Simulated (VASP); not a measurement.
# Rb2CoF6 in VASP: single point with r2SCAN+U

Aim: the single point of Rb2CoF6 with r2SCAN+U.

All numbers are computed with VASP 6.6.1; they aren't measurements. Logs are shortened: lines on timing, memory, paths and dates and some standing lists are left out, and cuts for length are marked.

## Step 1: The cell of the first run

The cell holds a slab with vacuum, 9 atoms: a = 6.096 Å, b = 6.234 Å, c = 14.599 Å, α = 90.00°, β = 90.00°, γ = 89.89°.

## Step 2: Single point, r2SCAN+U

File POSCAR:

```
Rb2CoF6
1.0
   -6.0955450000      0.0000000000      0.0000000000
   -0.0118750000      6.2339000000      0.0000000000
    0.0000000000      0.0000000000    -14.5987010000
F Rb Co
6 2 1
Direct
    0.5891880000      0.0089110000      0.8727530000
    0.5714440000      0.4318950000      0.8483510000
    0.9338110000      0.4350790000      0.8666050000
    0.0061310000      0.0291200000      0.8803990000
    0.7734510000      0.2604990000      0.7389090000
    0.7460810000      0.2110330000      0.9784500000
    0.2689910000      0.2340110000      0.7205190000
    0.7643090000      0.7385660000      0.7195170000
    0.7912360000      0.1975470000      0.8374080000
```

File INCAR.step1:

```
ALGO     = Normal         # electronic algorithm
EDIFF    = 1E-4           # SCF threshold, eV
ENCUT    = 520            # plane-wave cutoff, eV
GGA      = PE             # functional
ISMEAR   = -1             # smearing method
LASPH    = True           # aspherical terms in the spheres
LCHARG   = False          # write CHGCAR
LDAU     = True           # DFT+U
LDAUJ    = 0 0 0        
LDAUL    = -1 -1 2        # shell
LDAUTYPE = 2            
LDAUU    = 0 0 6.19       # U, eV
LMAXMIX  = 4              # l up to which the mixer works
LREAL    = False          # projectors in reciprocal space
LWAVE    = True           # write WAVECAR
NBANDS   = 44             # bands
NELM     = 150            # most SCF steps
PREC     = Accurate       # precision mode
SIGMA    = 0.1            # smearing width, eV
```

File INCAR.step2:

```
ALGO     = Normal         # electronic algorithm
EDIFF    = 1E-6           # SCF threshold, eV
ENCUT    = 520            # plane-wave cutoff, eV
ISIF     = 2              # what is computed and relaxed
ISMEAR   = -1             # smearing method
ISTART   = 1            
LASPH    = True           # aspherical terms in the spheres
LCHARG   = False          # write CHGCAR
LDAU     = True           # DFT+U
LDAUJ    = 0 0 0        
LDAUL    = -1 -1 2        # shell
LDAUPRINT= 1            
LDAUTYPE = 2            
LDAUU    = 0 0 6.19       # U, eV
LMAXMIX  = 4              # l up to which the mixer works
LMIXTAU  = True         
LREAL    = False          # projectors in reciprocal space
LWAVE    = False          # write WAVECAR
METAGGA  = R2SCAN         # meta-GGA
NBANDS   = 44             # bands
NELM     = 150            # most SCF steps
PREC     = Accurate       # precision mode
SIGMA    = 0.1            # smearing width, eV
```

File KPOINTS:

```
Automatic mesh
0
Gamma
  3 3 1
  0.5 0.5 0
```

Potentials or basis: VASP PAW PBE potentials, release 64 (F, Rb_sv, Co).

On the command line:

```sh
cat potpaw_PBE.64/F/POTCAR potpaw_PBE.64/Rb_sv/POTCAR potpaw_PBE.64/Co/POTCAR > POTCAR
cp INCAR.step1 INCAR
mpirun -np 1 vasp_std > vasp.out
cp INCAR.step2 INCAR
mpirun -np 1 vasp_std > vasp.out
```

OUTCAR:

```text
EDIFF = 1E-6
   ENCUT = 520
   ISIF = 2
   ISMEAR = -1
   ISTART = 1
   LASPH = True
   LREAL = False
   METAGGA = R2SCAN
   NELM = 150
   PREC = Accurate

 ion  position               nearest neighbor table
   1  0.589  0.009  0.873-   9 1.78   8 3.00   7 3.27
   2  0.571  0.432  0.848-   9 1.99   7 2.90   8 2.93
   3  0.934  0.435  0.867-   9 1.77   8 3.04   7 3.21
   4  0.006  0.029  0.880-   9 1.79   7 3.11   8 3.31
   5  0.773  0.260  0.739-   9 1.49   8 2.99   7 3.04   7 3.09   8 3.27
   6  0.746  0.211  0.978-   9 2.08
   7  0.269  0.234  0.721-   2 2.90   5 3.04   5 3.09   4 3.11   3 3.21   1 3.27   9 3.38   9 3.62
                             8 4.32   8 4.36   8 4.36   8 4.40
   8  0.764  0.739  0.720-   2 2.93   5 2.99   1 3.00   3 3.04   5 3.27   4 3.31   9 3.34   9 3.79
                             7 4.32   7 4.36   7 4.36   7 4.40
   9  0.791  0.198  0.837-   5 1.49   3 1.77   1 1.78   4 1.79   2 1.99   6 2.08   8 3.34   7 3.38
                             7 3.62   8 3.79

  LATTYP: Found a simple monoclinic cell.
 ALAT       =     6.0955450000
 B/A-ratio  =     2.3949787919
 C/A-ratio  =     1.0226995798
 COS(beta)  =    -0.0019049036

  Lattice vectors:

 A1 = (  -6.0955450000,   0.0000000000,   0.0000000000)
 A2 = (   0.0000000000,   0.0000000000, -14.5987010000)
 A3 = (   0.0118750000,  -6.2339000000,   0.0000000000)

Analysis of symmetry for initial positions (statically):
=====================================================================
 Subroutine PRICEL returns:
 Original cell was already a primitive cell.

 Routine SETGRP: Setting up the symmetry group for a
 simple monoclinic supercell.

 Subroutine GETGRP returns: Found  1 space group operations
 (whereof  1 operations were pure point group operations)
 out of a pool of  4 trial point group operations.

The static configuration has the point symmetry C_1 .

Analysis of symmetry for dynamics (positions and initial velocities):
=====================================================================
 Subroutine PRICEL returns:
 Original cell was already a primitive cell.

 Routine SETGRP: Setting up the symmetry group for a
 simple monoclinic supercell.

 Subroutine GETGRP returns: Found  1 space group operations
 (whereof  1 operations were pure point group operations)
 out of a pool of  4 trial point group operations.

The dynamic configuration has the point symmetry C_1 .

 Subroutine INISYM returns: Found  1 space group operations
 (whereof  1 operations are pure point group operations),
 and found     1 'primitive' translations

----------------------------------------------------------------------------------------

                                     Primitive cell

  volume of cell :     554.7363

  direct lattice vectors                    reciprocal lattice vectors
    -6.095545000  0.000000000  0.000000000    -0.164054240 -0.000312508  0.000000000
    -0.011875000  6.233900000  0.000000000     0.000000000  0.160413224  0.000000000
     0.000000000  0.000000000-14.598701000     0.000000000  0.000000000 -0.068499245

  length of vectors
     6.095545000  6.233911310 14.598701000     0.164054537  0.160413224  0.068499245

  position of ions in fractional coordinates (direct lattice)
     0.589188000  0.008911000  0.872753000
     0.571444000  0.431895000  0.848351000
     0.933811000  0.435079000  0.866605000
     0.006131000  0.029120000  0.880399000
     0.773451000  0.260499000  0.738909000
     0.746081000  0.211033000  0.978450000
     0.268991000  0.234011000  0.720519000
     0.764309000  0.738566000  0.719517000
     0.791236000  0.197547000  0.837408000

  ion indices of the primitive-cell ions
   primitive index   ion index
                 1           1
                 2           2
                 3           3
                 4           4
[... 44 lines left out ...]
   ions per type =               6   2   1
   NGX,Y,Z   is equivalent  to a cutoff of  13.09, 12.80, 12.75 a.u.
   NGXF,Y,Z  is equivalent  to a cutoff of  26.18, 25.60, 25.51 a.u.
 SYSTEM =  unknown system
   PREC   = accura    normal or accurate (medium, high low for compatibility)
   ISTART =      1    job   : 0-new  1-cont  2-samecut
   ICHARG =      0    charge: 1-file 2-atom 10-const
   ISPIN  =      1    spin polarized calculation?
   LNONCOLLINEAR =      F non collinear calculations
   LSORBIT =      F    spin-orbit coupling
   LASPH  =      T    aspherical Exc in radial PAW
   ENCUT  =  520.0 eV  38.22 Ry    6.18 a.u.  11.33 11.59 27.14*2*pi/ulx,y,z
   NELM   =    150;   NELMIN=  2; NELMDL=  0     # of ELM steps
   EDIFF  = 0.1E-05   stopping-criterion for ELM
   LREAL  =      F    real-space projection
   EDIFFG = 0.1E-04   stopping-criterion for IOM
   NSW    =      0    number of steps for IOM
   IBRION =     -1    ionic relax: 0-MD 1-quasi-New 2-CG
   NFREE  =      0    steps in history (QN), initial steepest desc. (CG)
   ISIF   =      2    stress and relaxation
   ISYM   =      2    0-nonsym 1-usesym 2-fastsym
   POTIM  = 0.5000    time-step for ionic-motion
   TEBEG  =    0.0;   TEEND  =   0.0 temperature during run
   PSTRESS=    0.0 pullay stress
   NELECT =      69.0000    total number of electrons
   NUPDOWN=      -1.0000    fix difference up-down
   EMIN   =  10.00;   EMAX   =-10.00  energy-range for DOS
   EFERMI =   0.00;   METHOD = LEGACY
   ISMEAR =    -1;   SIGMA  =   0.10  broadening in eV -4-tet -1-fermi 0-gaus
   EFERMI_NEDOS =   21; number of points for ismear=-14 and -15
   IALGO  =     38    algorithm
   IMIX   =      4    mixing-type and parameters
     AMIX     =   0.40;   BMIX     =  1.00
     AMIX_MAG =   1.60;   BMIX_MAG =  1.00
  volume/ion in A,a.u.               =      61.64       415.95
  Fermi-wavevector in a.u.,A,eV,Ry     =   0.817201  1.544286  9.086213  0.667818
  Thomas-Fermi vector in A             =   1.927607
   LORBIT       =      0    0 simple, 1 ext, 2 COOP (PROOUT), +10 PAW based schemes
 LDA+U is selected, type is set to LDAUTYPE =  2
   angular momentum for each species LDAUL =    -1   -1    2
   U (eV)           for each species LDAUU =   0.0  0.0  6.2
   J (eV)           for each species LDAUJ =   0.0  0.0  0.0
   METAGGA = R2SCAN    functional components
   LHFCALC =     F    Hartree Fock is set to
   AEXX    =    0.0000 exact exchange contribution
   IVDW    =     0    specifies the selected vdW correction
   LEPSILON=     F    determine dielectric tensor
   LRPA    =     F    only Hartree local field effects (RPA)
 non-spin polarized calculation
  energy-cutoff  :      520.00
  volume of cell :      554.74
 maximum number of plane-waves:     14963
 NGX is ok and might be reduce to    48
   NGX = 23   NGY = 23   NGZ = 55

atom =   9  type =  3  l = 2

 onsite density matrix

spin component  1

  0.3630 -0.0528  0.0313 -0.0389 -0.1165
 -0.0528  1.0110 -0.0568  0.0077 -0.0269
  0.0313 -0.0568  0.4083  0.0560 -0.0051
 -0.0389  0.0077  0.0560  1.0170 -0.0029
 -0.1165 -0.0269 -0.0051 -0.0029  0.9787

spin component  2

  0.3630 -0.0528  0.0313 -0.0389 -0.1165
 -0.0528  1.0110 -0.0568  0.0077 -0.0269
  0.0313 -0.0568  0.4083  0.0560 -0.0051
 -0.0389  0.0077  0.0560  1.0170 -0.0029
 -0.1165 -0.0269 -0.0051 -0.0029  0.9787

 occupancies and eigenvectors

  o =  0.3241  v =  0.9167  0.0467 -0.3529  0.0802  0.1627  0.0000  0.0000  0.0000  0.0000  0.0000      0.0000  0.0000  0.0000  0.0000  0.0000  0.0000  0.0000  0.0000  0.0000  0.0000
  o =  0.3241  v =  0.0000  0.0000  0.0000  0.0000  0.0000  0.9167  0.0467 -0.3529  0.0802  0.1627      0.0000  0.0000  0.0000  0.0000  0.0000  0.0000  0.0000  0.0000  0.0000  0.0000
  o =  0.4080  v =  0.3412  0.1217  0.9261 -0.0646  0.0834  0.0000  0.0000  0.0000  0.0000  0.0000      0.0000  0.0000  0.0000  0.0000  0.0000  0.0000  0.0000  0.0000  0.0000  0.0000
  o =  0.4080  v =  0.0000  0.0000  0.0000  0.0000  0.0000  0.3412  0.1217  0.9261 -0.0646  0.0834      0.0000  0.0000  0.0000  0.0000  0.0000  0.0000  0.0000  0.0000  0.0000  0.0000
  o =  0.9910  v =  0.1899 -0.4704  0.0789  0.1604 -0.8430  0.0000  0.0000  0.0000  0.0000  0.0000      0.0000  0.0000  0.0000  0.0000  0.0000  0.0000  0.0000  0.0000  0.0000  0.0000
  o =  0.9910  v =  0.0000  0.0000  0.0000  0.0000  0.0000  0.1899 -0.4704  0.0789  0.1604 -0.8430      0.0000  0.0000  0.0000  0.0000  0.0000  0.0000  0.0000  0.0000  0.0000  0.0000
  o =  1.0231  v = -0.0805 -0.3234  0.1026  0.8741  0.3383  0.0000  0.0000  0.0000  0.0000  0.0000      0.0000  0.0000  0.0000  0.0000  0.0000  0.0000  0.0000  0.0000  0.0000  0.0000
  o =  1.0231  v =  0.0000  0.0000  0.0000  0.0000  0.0000 -0.0805 -0.3234  0.1026  0.8741  0.3383      0.0000  0.0000  0.0000  0.0000  0.0000  0.0000  0.0000  0.0000  0.0000  0.0000
  o =  1.0317  v =  0.0000  0.0000  0.0000  0.0000  0.0000  0.0259 -0.8106  0.0319 -0.4468  0.3762      0.0000  0.0000  0.0000  0.0000  0.0000  0.0000  0.0000  0.0000  0.0000  0.0000
  o =  1.0317  v =  0.0259 -0.8106  0.0319 -0.4468  0.3762  0.0000  0.0000  0.0000  0.0000  0.0000      0.0000  0.0000  0.0000  0.0000  0.0000  0.0000  0.0000  0.0000  0.0000  0.0000

 number of electron      68.9999998 magnetization

 Free energy of the ion-electron system (eV)
  ---------------------------------------------------
  ext. energy  EPLUGINS =         0.00000000
  ---------------------------------------------------
  free energy    TOTEN  =       -69.61907170 eV

  energy without entropy =      -69.36364958  energy(sigma->0) =      -69.49136064

 E-fermi :  -4.3574     XC(G=0):  -3.0100

 val. band max:       -4.4292726241   @ k =  -0.1667   0.1667   0.0000
 cond. band min:      -1.9435544126   @ k =   0.1667   0.1667   0.0000
 fundamental gap:      2.4857182115
 Fermi energy:        -4.3573502498

 k-point     1 :       0.1667    0.1667    0.0000
  band No.  band energies     occupation
      1     -32.3476      2.00000
      2     -32.3252      2.00000
      3     -30.0071      2.00000
      4     -26.6757      2.00000
      5     -26.2991      2.00000
      6     -25.9998      2.00000
[... 224 lines left out ...]
     43       1.6391      0.00000
     44       2.1278      0.00000

------------------------ aborting loop because EDIFF is reached ----------------------------------------

  FORCE on cell =-STRESS in cart. coord.  units (eV):
  Direction    XX          YY          ZZ          XY          YZ          ZX
  --------------------------------------------------------------------------------------
  -------------------------------------------------------------------------------------
  Total        5.6619198      3.4570587     10.4490111     -1.7036776      3.1774777      1.0808624
  in kB       16.3526337      9.9846018     30.1786069     -4.9205246      9.1771221      3.1217234
  external PRESSURE =      18.8386141 kB  Pullay stress =       0.0000000 kB

 VOLUME and BASIS-vectors are now :
 -----------------------------------------------------------------------------
  energy-cutoff  :      520.00
  volume of cell :      554.74
      direct lattice vectors                 reciprocal lattice vectors
    -6.095545000  0.000000000  0.000000000    -0.164054240 -0.000312508  0.000000000
    -0.011875000  6.233900000  0.000000000     0.000000000  0.160413224  0.000000000
     0.000000000  0.000000000-14.598701000     0.000000000  0.000000000 -0.068499245

 POSITION                                       TOTAL-FORCE (eV/Angst)
 -----------------------------------------------------------------------------------
     -3.59153      0.05555    -12.74106         0.826151     -1.360843      2.066100
     -3.48839      2.69239    -12.38482         1.075995     -0.544133      1.244184
     -5.69725      2.71224    -12.65131        -2.196377      0.640956      1.252185
     -0.03772      0.18153    -12.85268        -0.719983     -0.646206      2.228316
     -4.71770      1.62392    -10.78711         0.118963      1.940370     15.528145
     -4.55028      1.31556    -14.28410        -0.158055      0.039217      0.504918
     -1.64243      1.45880    -10.51864        -0.177037      0.138261     -1.769518
     -4.66765      4.60415    -10.50401         0.057741     -0.400987     -1.800779
     -4.82536      1.23149    -12.22507         1.172602      0.193366    -19.253552
 -----------------------------------------------------------------------------------
    total drift:                                0.000070      0.000888      0.002166

  FREE ENERGIE OF THE ION-ELECTRON SYSTEM (eV)
  ---------------------------------------------------
  free  energy   TOTEN  =       -69.6190716959 eV

  energy  without entropy=      -69.3636495768  energy(sigma->0) =      -69.49136064
```

It took 12 min on 1 thread of AMD EPYC 9R45 (Zen 5), shared host; peak memory 0.63 GiB.

What came out:

| Quantity | Value |
| --- | --- |
| Free energy | -69.6191 eV |
| Largest force | 19.290 eV/Å |
| Band gap on the k mesh | zero (an odd number of electrons rules out a gap without spin polarisation) |

Forces in eV/Å, atoms in the order of the input:
```
F     0.826  -1.361   2.066
F     1.076  -0.544   1.244
F    -2.196   0.641   1.252
F    -0.720  -0.646   2.228
F     0.119   1.940  15.528
F    -0.158   0.039   0.505
Rb   -0.177   0.138  -1.770
Rb    0.058  -0.401  -1.801
Co    1.173   0.193 -19.254
```

Eigenvalues of the final occupation matrices:
| site | spin | trace | eigenvalues |
| --- | --- | --- | --- |
| site 9 d | 1 | 3.78 | 0.32 0.41 0.99 1.02 1.03 |
| site 9 d | 2 | 3.78 | 0.32 0.41 0.99 1.02 1.03 |

Caveat: the PAW data sets were made with another functional, which shifts forces and pressure a little; an odd number of electrons without spin polarisation forces a metal; a magnetic or distorted state may lie lower; the run has no spin polarisation; U without spin polarisation on a metal has little footing.
